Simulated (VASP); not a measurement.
Here is a VASP 6.6.1 calculation.

File INCAR:

```
PREC     = Accurate       # precision mode
ENCUT    = 600            # plane-wave cutoff, eV
EDIFF    = 1E-6           # SCF threshold, eV
ISMEAR   = 0              # smearing method
SIGMA    = 0.1            # smearing width, eV
LREAL    = False          # projectors in reciprocal space
LASPH    = True           # aspherical terms in the spheres
NELM     = 200            # most SCF steps
ALGO     = Normal         # electronic algorithm
ISIF     = 2              # what is computed and relaxed
LWAVE    = False          # write WAVECAR
LCHARG   = False          # write CHGCAR
ISPIN    = 2              # spin polarisation
MAGMOM   = 0.93 2.59      # initial moments
LORBIT   = 11             # projections on sites
NUPDOWN  = 6.0            # fixed moment
GGA      = PE             # functional
NBANDS   = 22             # bands
GGA_COMPAT= False
```

The input KPOINTS:

```
Automatic mesh
0
Gamma
  6 6 6
```

POSCAR

```
BiO
1.0
    1.9998985427      1.1546419620      3.1223286876
   -1.9998985427      1.1546419620      3.1223286876
    0.0000000000     -2.3092839240      3.1223286876
Bi O
1 1
Direct
    0.0072720000      0.0072720000      0.0072720000
    0.2677280000      0.2677280000      0.2677280000
```

Potentials or basis: VASP PAW PBE potentials, release 64 (Bi_d, O).

The run is started by

```console
$ cat potpaw_PBE.64/Bi_d/POTCAR potpaw_PBE.64/O/POTCAR > POTCAR
$ mpirun -np 1 vasp_std > vasp.out
```

(1) What does it give for the pressure?

(2) What does it give for the largest force?

Answers

(1) 51.1 GPa.

(2) 0.401 eV/Å.

Caveat: the moment is held away from its start; the cell stands under pressure; the total moment is fixed, so each spin has its own Fermi level.

The PBE single point behind this (2 atoms in its input) took 43 s of wall time on one MPI rank of Intel Xeon Platinum 8375C (Ice Lake). The host was shared, so the time is rough.
